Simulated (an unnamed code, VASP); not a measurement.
**GaP2: VASP beside the unnamed code**

```
Ga P
1.0
     5.00799    0.00000    0.00000
     0.00000    6.15803    0.00000
     0.00000    0.00000    3.58190
Ga P
2 4
Direct
  0.50000 0.50000 0.50000
  0.00000 0.00000 0.00000
  0.33560 0.89310 0.50000
  0.66440 0.10690 0.50000
  0.83560 0.60690 0.00000
  0.16440 0.39310 0.00000
```

Alike in both runs: functional PBE; k mesh 3 × 3 × 5; occupations gaussian, width 0.2 eV; no spin polarisation.

The unnamed code relaxed the structure, and its values are those at the end. VASP's run is a single point on that final structure, the one shown.

|  | VASP | unnamed code |
| --- | --- | --- |
| version | VASP 6.6.1 | unnamed code |
| potentials or method | VASP PAW PBE potentials, release 64 (Ga_d, P) | scalar-relativistic, plane waves, PAW |
| plane-wave cutoff (eV) | 520 | 420 |
| valence electrons in the cell | 46 | 46 |

|  | VASP | unnamed code | unnamed code less VASP |
| --- | --- | --- | --- |
| gap on the k mesh at the Fermi level (eV) | none | none | - |
| pressure (GPa) | -0.3 | -0.2 | +0.07 |
| rms of the force components (eV/Å) | 0.062 | 0.038 | -0.0238 |

A gap of «none» marks a metal or a gap that the smearing closes. The functional is the same, so the differences come from potentials, cutoffs and numerics.

The k mesh is coarse, so the values compare programs but aren't converged.

How long it took:

|  | VASP | unnamed code |
| --- | --- | --- |
| wall time | not given | 7.7 s |
| run on | 1 core | 1 thread |
| processor | Intel Xeon 6975P-C (Granite Rapids) | Intel Xeon 6975P-C (Granite Rapids) |
| launch command | `mpirun -np 1 vasp_std > vasp.out` | `dft run input.yaml --threads 1 --pin off --max-ram 2560MiB --backend cpu --events-out ev --progress --plain --runs-dir out` |

Each run was timed once on a host shared with other jobs, which can slow it. The unnamed code's time covers its whole relaxation, of 5 steps. The unnamed code was a development build. These times show the scale of the cost.
